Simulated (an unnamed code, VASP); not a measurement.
# Rb: VASP beside the unnamed code

INCAR

```
PREC = Accurate ; ENCUT = 520
EDIFF = 1E-7 ; ISMEAR = -1
SIGMA = 0.05 ; LREAL = F
LASPH = T ; NELM = 80
ALGO = Normal ; ISIF = 2
LWAVE = F ; LCHARG = F
NBANDS = 10
```

KPOINTS

```
regular mesh
0
Gamma
  10 10 10
```

Contents of POSCAR:

```
Rb
1.0
    3.9745026078      0.0000000000      0.0000000000
    0.0000000000      3.9745026078      0.0000000000
    0.0000000000      0.0000000000      3.9745026078
Rb
1
Direct
    0.0000000000      0.0000000000      0.0000000000
```

Input for the unnamed code:

```yaml
crystal:
  lattice:
    - [3.9745026078, 0.0, 0.0]
    - [0.0, 3.9745026078, 0.0]
    - [0.0, 0.0, 3.9745026078]
  atoms:
    - { symbol: Rb, position: [0.0, 0.0, 0.0] }
kpoints:
  mp_grid: { grid: [10, 10, 10] }
scf:
  occupations: { method: fermi_dirac, width: 0.05 }
hamiltonian:
  xc: lda
  pseudopotentials: { kind: all_electron, lapw: { basis_error: 0.001 } }
output:
  forces: true
  stress: true
  eigenvalues: true
  populations: true
```

Change from the starting cell: volume scaled by 0.75, LAPW.

Alike in both runs: task single point; functional LDA; k mesh 10 × 10 × 10; occupations fermi-dirac, width 0.05 eV; no spin polarisation.

```csv
,VASP,unnamed code
version,VASP 6.6.1,unnamed code
potentials or method,"VASP PAW LDA potentials, release 64 (Rb_sv), cutoff 520 eV","all-electron LAPW, scalar-relativistic"
```

|  | VASP | unnamed code | unnamed code less VASP |
| --- | --- | --- | --- |
| pressure (GPa) | 1.5 | 1.5 | 0.00 |

LDA's correlation is that of Perdew and Zunger in VASP and of Perdew and Wang (1992) in the unnamed code. The unnamed code ran all-electron here, and VASP with PAW potentials.

Time and hardware:

|  | VASP | unnamed code |
| --- | --- | --- |
| wall time | not given | 3.6 s |
| run on | 1 core | 1 thread |
| processor | Intel Xeon 6975P-C (Granite Rapids) | Arm Neoverse V1 |
| launch command | `mpirun -np 1 vasp_std > vasp.out` | `dft run input.yaml --threads 1 --pin off --max-ram 2048MiB --backend cpu --events-out ev --progress --plain --runs-dir out` |

Each time is that of a single run on a host shared with other jobs, which can slow it. A time includes anything else that the run computed. The unnamed code was a development build.
